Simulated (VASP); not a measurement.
# V2N3 (P-3m1) in VASP: a series of runs, part 2 of 2

VASP 6.6.1. Earlier steps stand in the parts before.

### 5 Single point, PBEsol (strain -0.0150 x Voigt [1, 1, 0, 0, 0, 0])

Input file INCAR:

```
SYSTEM = V2N3
  PREC = Accurate
  ENCUT = 520
  EDIFF = 1E-6
  ISMEAR = 0
  SIGMA = 0.15
  LREAL = .False.
  LASPH = .True.
  NELM = 60
  ALGO = Normal
  ISIF = 2
  LWAVE = .False.
  LCHARG = .False.
  GGA = PS
  NBANDS = 28
```

Input file KPOINTS:

```
Automatic mesh
0
Gamma
  18 18 8
  0 0 0
```

Input file POSCAR:

```
V2N3
1.0
    2.7380901889      0.0000000000      0.0000000000
   -1.3690450944      2.3712556614      0.0000000000
    0.0000000000      0.0000000000      6.1963538749
V N
2 3
Direct
    0.6666666667      0.3333333333      0.3021155180
    0.3333333333      0.6666666667      0.6978844820
    0.0000000000      0.0000000000      0.5000000000
    0.0000000000      0.0000000000      0.1074399115
    0.0000000000      0.0000000000      0.8925600885
```

Potentials or basis: VASP PAW PBE potentials, release 64 (V_sv, N).

Run with:

```
cat potpaw_PBE.64/V_sv/POTCAR potpaw_PBE.64/N/POTCAR > POTCAR
mpirun -np 1 vasp_std > vasp.out
```

OUTCAR:

```text
SYSTEM = V2N3
   PREC = Accurate
   ENCUT = 520
   EDIFF = 1E-6
   ISMEAR = 0
   LREAL = .False.
   LASPH = .True.
   NELM = 60
   ISIF = 2
   GGA = PS

 ion  position               nearest neighbor table
   1  0.667  0.333  0.302-   4 1.99   4 1.99   4 1.99   3 2.00   3 2.00   3 2.00   2 2.92   2 2.92
                             2 2.92
   2  0.333  0.667  0.698-   5 1.99   5 1.99   5 1.99   3 2.00   3 2.00   3 2.00   1 2.92   1 2.92
                             1 2.92
   3  0.000  0.000  0.500-   1 2.00   2 2.00   2 2.00   1 2.00   1 2.00   2 2.00
   4  0.000  0.000  0.107-   5 1.33   1 1.99   1 1.99   1 1.99
   5  0.000  0.000  0.893-   4 1.33   2 1.99   2 1.99   2 1.99

  LATTYP: Found a hexagonal cell.
 ALAT       =     2.7380901889
 C/A-ratio  =     2.2630203709

  Lattice vectors:

 A1 = (   2.7380901889,   0.0000000000,   0.0000000000)
 A2 = (  -1.3690450944,   2.3712556614,   0.0000000000)
 A3 = (   0.0000000000,   0.0000000000,   6.1963538749)

Analysis of symmetry for initial positions (statically):
=====================================================================
[... 181 lines left out ...]
 cond. band min:      10.6903359956   @ k =   0.3333   0.1111   0.0000
 fundamental gap:      0.0147370043
 Fermi energy:        10.6888153133

 k-point     1 :       0.0000    0.0000    0.0000
  band No.  band energies     occupation
      1     -53.6859      2.00000
      2     -53.6447      2.00000
      3     -27.8074      2.00000
      4     -27.4856      2.00000
      5     -27.3925      2.00000
      6     -27.3925      2.00000
[... 733 lines left out ...]
     27      14.7871      0.00000
     28      15.2785      0.00000

 [... further k-points ...]

------------------------ aborting loop because EDIFF is reached ----------------------------------------

  FORCE on cell =-STRESS in cart. coord.  units (eV):
  Direction    XX          YY          ZZ          XY          YZ          ZX
  --------------------------------------------------------------------------------------
  -------------------------------------------------------------------------------------
  Total        3.1150189      3.1150189      1.5291395      0.0000000      0.0000000      0.0000000
  in kB      124.0534737    124.0534737     60.8969218      0.0000000      0.0000000      0.0000000
  external PRESSURE =     103.0012897 kB  Pullay stress =       0.0000000 kB

 VOLUME and BASIS-vectors are now :
 -----------------------------------------------------------------------------
  energy-cutoff  :      520.00
  volume of cell :       40.23
      direct lattice vectors                 reciprocal lattice vectors
     2.738090189  0.000000000  0.000000000     0.365218065  0.210858748  0.000000000
    -1.369045094  2.371255661  0.000000000     0.000000000  0.421717496  0.000000000
     0.000000000  0.000000000  6.196353875     0.000000000  0.000000000  0.161385231

 POSITION                                       TOTAL-FORCE (eV/Angst)
 -----------------------------------------------------------------------------------
      1.36905      0.79042      1.87201         0.000000     -0.000000     -0.094498
     -0.00000      1.58084      4.32434        -0.000000      0.000000      0.094498
      0.00000      0.00000      3.09818         0.000000      0.000000      0.000000
      0.00000      0.00000      0.66574        -0.000000      0.000000     -0.104449
      0.00000      0.00000      5.53062         0.000000     -0.000000      0.104449
 -----------------------------------------------------------------------------------
    total drift:                                0.000000     -0.000000      0.000000

  FREE ENERGIE OF THE ION-ELECTRON SYSTEM (eV)
  ---------------------------------------------------
  free  energy   TOTEN  =       -49.8510522637 eV

  energy  without entropy=      -49.8266026928  energy(sigma->0) =      -49.83882748
```

Wall time 3.6 min (1 thread of Intel Xeon Platinum 8559C (Emerald Rapids), shared host); peak memory 0.34 GiB.

What came out:

```
Free energy            : -49.8511 eV
Pressure               : 10.3 GPa
Largest force          : 0.104 eV/Å
Band gap on the k mesh : zero (an odd number of electrons rules out a gap without spin polarisation)
```

Forces in eV/Å, atoms in the order of the input:
```
V    0.000  0.000 -0.094
V    0.000  0.000  0.094
N    0.000  0.000  0.000
N    0.000  0.000 -0.104
N    0.000  0.000  0.104
```

Caveat: the cell differs from its parent crystal (strain -0.0150 x Voigt [1, 1, 0, 0, 0, 0]); the cell stands under pressure; the PAW data sets were made with another functional, which shifts forces and pressure a little; the run has no spin polarisation.

### 6 Single point, PBEsol (strain +0.0150 x Voigt [1, 1, 0, 0, 0, 0])

Input file INCAR:

```
PREC = Accurate
ENCUT = 520
EDIFF = 1E-6
ISMEAR = 0
SIGMA = 0.15
LREAL = F
LASPH = T
NELM = 80
ALGO = Normal
ISIF = 2
LWAVE = F
LCHARG = F
GGA = PS
NBANDS = 28
```

Input file KPOINTS:

```
regular mesh
0
Gamma
  18 18 8
```

Edit POSCAR of step 5 so:

```diff
@@ -2,4 +2,4 @@
 1.0
-    2.7380901889      0.0000000000      0.0000000000
-   -1.3690450944      2.3712556614      0.0000000000
+    2.8214837987      0.0000000000      0.0000000000
+   -1.4107418993      2.4434766460      0.0000000000
     0.0000000000      0.0000000000      6.1963538749
```

Potentials or basis: VASP PAW PBE potentials, release 64 (V_sv, N).

Run with:

```
cat potpaw_PBE.64/V_sv/POTCAR potpaw_PBE.64/N/POTCAR > POTCAR
mpirun -np 1 vasp_std > vasp.out
```

Run time: 4.4 min. Hardware: 1 thread of Intel Xeon Platinum 8559C (Emerald Rapids), shared host; peak memory 0.37 GiB.

Results (log left out):

| Property | Result |
| --- | --- |
| Free energy | -49.8681 eV |
| Pressure | -7.4 GPa |
| Largest force | 0.226 eV/Å |
| Band gap on the k mesh | zero (an odd number of electrons rules out a gap without spin polarisation) |

Forces on the atoms (eV/Å):
```
V    0.000  0.000  0.034
V    0.000  0.000 -0.034
N    0.000  0.000  0.000
N    0.000  0.000  0.226
N    0.000  0.000 -0.226
```

Stress tensor (GPa, compression positive):
```
-9.61  0.00  0.00
 0.00 -9.61  0.00
 0.00  0.00 -3.04
```

Levels at points of the mesh, in eV from the Fermi level:
| k point | band 17 | band 18 | band 19 | band 20 | band 21 | band 22 | band 23 | band 24 |
| --- | --- | --- | --- | --- | --- | --- | --- | --- |
| (0.00, 0.00, 0.00) | -3.67 | -2.06 | -2.06 | -0.58 | 0.33 | 0.33 | 1.12 | 2.00 |
| (0.50, 0.00, 0.00) | -3.91 | -3.31 | -1.36 | -1.24 | 0.29 | 1.70 | 1.91 | 2.27 |
| (0.00, 0.00, 0.50) | -3.33 | -1.37 | -1.21 | -1.21 | 0.17 | 0.17 | 1.09 | 1.20 |
| (0.50, 0.00, 0.50) | -4.70 | -2.26 | -1.76 | -0.68 | 0.33 | 1.63 | 2.17 | 2.33 |

Caveat: the cell differs from its parent crystal (strain +0.0150 x Voigt [1, 1, 0, 0, 0, 0]); the cell stands under tension; the PAW data sets were made with another functional, which shifts forces and pressure a little; the run has no spin polarisation.

### 7 The runs side by side

| cell | gap on the mesh (eV) | pressure (GPa) | largest force (eV/Å) |
| --- | --- | --- | --- |
| a = 2.613, b = 2.613, c = 6.196 Å, angles 90.0, 90.0, 120.0°, 5 atoms | none | 48.7 | 0.92 |
| a = 2.655, b = 2.655, c = 6.196 Å, angles 90.0, 90.0, 120.0°, 5 atoms | none | 34.1 | 0.60 |
| a = 2.696, b = 2.696, c = 6.196 Å, angles 90.0, 90.0, 120.0°, 5 atoms | none | 21.4 | 0.33 |
| a = 2.738, b = 2.738, c = 6.196 Å, angles 90.0, 90.0, 120.0°, 5 atoms | none | 10.3 | 0.10 |
| a = 2.821, b = 2.821, c = 6.196 Å, angles 90.0, 90.0, 120.0°, 5 atoms | none | -7.4 | 0.23 |

Alike in all rows: task single point; level PBEsol; potentials or basis VASP PAW PBE potentials, release 64 (V_sv, N); no spin polarisation; k mesh 18 × 18 × 8; cutoff (eV) 520; smearing gaussian 0.15 eV.

Caveats: the PAW data sets were made with another functional, which shifts forces and pressure a little; the run has no spin polarisation; the cell stands under pressure (at least some runs); the cell stands under tension (at least some runs).

Total energies depend on the potentials used, so only differences within one code and one set of settings carry meaning.
